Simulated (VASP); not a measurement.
Write the native input for VASP 6.6.1 that does the following.

| Item | Value |
| --- | --- |
| Task | single point |
| Functional | PBE |
| Potentials or basis | VASP PAW PBE potentials, release 64 (Na_pv, Tb_3, C), 4f in core |
| Cutoff | 600 eV |
| k mesh | 6 × 6 × 4 |
| Occupations | gaussian, width 0.1 eV |
| Spin | no spin polarisation |
| Dipole correction | no |
| Mended | yes |
| Further INCAR settings | ALGO = Normal; EDIFF = 1e-06; NBANDS = 17 |

The structure of NaTbC lies in POSCAR:

```
NaTbC
1.0
    3.3089512306      0.0000000000      0.0000000000
    0.0000000000      3.3089512306      0.0000000000
    0.0000000000      0.0000000000      6.7932230213
Na Tb C
1 1 1
Direct
    0.0000000000      0.0000000000      0.2657713596
    0.0000000000      0.0000000000      0.8160086458
    0.5000000000      0.5000000000     -0.0858342854
```

The cell was built from a structure type or drawn by symmetry, and may not be a known phase.

One way to write it, as run:

INCAR

```
SYSTEM = NaTbC
PREC     = Accurate       ! precision mode
ENCUT    = 600            ! plane-wave cutoff, eV
EDIFF    = 1E-6           ! SCF threshold, eV
ISMEAR   = 0              ! smearing method
SIGMA    = 0.1            ! smearing width, eV
LREAL    = .FALSE.        ! projectors in reciprocal space
LASPH    = .TRUE.         ! aspherical terms in the spheres
NELM     = 200            ! most SCF steps
ALGO     = Normal         ! electronic algorithm
ISIF     = 2              ! what is computed and relaxed
LWAVE    = .FALSE.        ! write WAVECAR
LCHARG   = .FALSE.        ! write CHGCAR
GGA      = PE             ! functional
NBANDS   = 17             ! bands
GGA_COMPAT= .FALSE.      
LMAXMIX  = 6              ! l up to which the mixer works
```

KPOINTS

```
Automatic mesh
0
G
  6 6 4
  0 0 0
```

Potentials or basis: VASP PAW PBE potentials, release 64 (Na_pv, Tb_3, C), 4f in core.

Launch:

```bash
$ cat potpaw_PBE.64/Na_pv/POTCAR potpaw_PBE.64/Tb_3/POTCAR potpaw_PBE.64/C/POTCAR > POTCAR
$ mpirun -np 1 vasp_std > vasp.out
```

Results of the run:

```
Pressure               : 0.3 GPa
Largest force          : 0.066 eV/Å
Band gap on the k mesh : zero (bands 10 and 11 overlap by 1.05 eV)
```

Caveat: spin-orbit coupling is left out, which moves the levels of the heavy elements; the 4f electrons are frozen in the core, so they carry no moment and show no levels.

Run time: 24 s on 1 thread of AMD EPYC 9R45 96-Core Processor (Zen 5), on a shared host, peak memory 0.2 GiB.
